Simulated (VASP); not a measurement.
Set up this calculation in VASP 6.6.1, as the native input.

```yaml
Task: electric field gradients
Functional: LDA
Potentials_or_basis: VASP PAW LDA potentials, release 64 (La, Te)
Cutoff: 520 eV
k_mesh: 10 × 10 × 10
Occupations: fermi-dirac, width 0.08 eV
Spin: no spin polarisation
Dipole_correction: no
Further_INCAR_settings: ALGO = Normal; EDIFF = 1e-08; NBANDS = 16
```

The structure of LaTe lies in POSCAR:

```
LaTe
1.0
    0.0000000000      3.2322655204      3.2322655204
    3.2322655204      0.0000000000      3.2322655204
    3.2322655204      3.2322655204      0.0000000000
La Te
1 1
Direct
    0.0000000000      0.0000000000      0.0000000000
    0.5000000000      0.5000000000      0.5000000000
```

These files were run (other wordings do the same):

INCAR

```
  ALGO = Normal
  EDIFF = 1E-8
  ENCUT = 520
  ISIF = 2
  ISMEAR = -1
  LASPH = T
  LCHARG = F
  LEFG = T
  LREAL = F
  LWAVE = F
  NBANDS = 16
  NELM = 100
  PREC = Accurate
  SIGMA = 0.08
```

KPOINTS

```
k-points
0
Gamma
  10 10 10
```

Potentials or basis: VASP PAW LDA potentials, release 64 (La, Te).

Launch:

```sh
$ cat potpaw_LDA.64/La/POTCAR potpaw_LDA.64/Te/POTCAR > POTCAR
$ mpirun -np 1 vasp_std > vasp.out
```

It gave:

| Property | Result |
| --- | --- |
| Pressure | -3.2 GPa |
| Band gap on the k mesh | zero (an odd number of electrons rules out a gap without spin polarisation) |
| Largest electric field gradient by atom | under 0.05 V/Å² on every atom |

Caveat: the cell stands under tension; spin-orbit coupling is left out, which moves the levels of the heavy elements; an odd number of electrons without spin polarisation forces a metal; a magnetic or distorted state may lie lower.

Run time: 120 s on 1 thread of Oxide Virtual Turin-like Processor (shared host), peak memory 0.19 GiB.
